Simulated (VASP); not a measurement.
Set up this calculation in VASP 6.6.1, as the native input.

- Task: single point
- Functional: PBEsol
- Dispersion: D4
- Potentials or basis: VASP PAW PBE potentials, release 64 (Si, C)
- Cutoff: 520 eV
- k mesh: 6 × 6 × 1
- Occupations: gaussian, width 0.04 eV
- Spin: no spin polarisation
- Dipole correction: yes
- Further INCAR settings: ALGO = Normal; EDIFF = 1e-06; NBANDS = 26; NELMDL = -8

The structure of SiC lies in POSCAR:

```
SiC
1.0
    0.0000000000      6.1898564574      0.0000000000
   -5.3605729379     -3.0949282287      0.0000000000
    0.0000000000      0.0000000000     21.8200000000
Si C
4 4
Direct
    0.1666666667      0.3333333333      0.6612379426
    0.1649371956      0.8323411391      0.6612144288
    0.6657572673      0.3332507712      0.6622441364
    0.6656818637      0.8340797841      0.6612110956
    0.3324395871      0.1652839398      0.6626936558
    0.3324318243      0.6665823902      0.6615311968
    0.8337227297      0.1679048174      0.6626926833
    0.8311129977      0.6665651574      0.6626627629
```

The input as run:

INCAR

```
PREC     = Accurate       # precision mode
ENCUT    = 520            # plane-wave cutoff, eV
EDIFF    = 1E-6           # SCF threshold, eV
ISMEAR   = 0              # smearing method
SIGMA    = 0.04           # smearing width, eV
LREAL    = False          # projectors in reciprocal space
LASPH    = True           # aspherical terms in the spheres
NELM     = 120            # most SCF steps
ALGO     = Normal         # electronic algorithm
ISIF     = 2              # what is computed and relaxed
LWAVE    = False          # write WAVECAR
LCHARG   = False          # write CHGCAR
LDIPOL   = True         
IDIPOL   = 3            
DIPOL    = 0.5 0.5 0.662
GGA      = PS             # functional
IVDW     = 13             # dispersion correction
NBANDS   = 26             # bands
GGA_COMPAT= False        
NELMDL   = -8
```

KPOINTS

```
Automatic mesh
0
Gamma
  6 6 1
```

Potentials or basis: VASP PAW PBE potentials, release 64 (Si, C).

The run is started by

```console
$ cat potpaw_PBE.64/Si/POTCAR potpaw_PBE.64/C/POTCAR > POTCAR
$ mpirun -np 1 vasp_std > vasp.out
```

It gave:

```yaml
Largest_force: 0.174 eV/Å
Band_gap_on_the_k_mesh: 2.50 eV
Dispersion_energy_per_atom: -0.071 eV
```

Caveat: the PAW data sets were made with another functional, which shifts forces and pressure a little.

It took 9.4 min on 1 thread of Oxide Virtual Turin-like Processor, with other jobs on the host, peak memory 0.89 GiB.
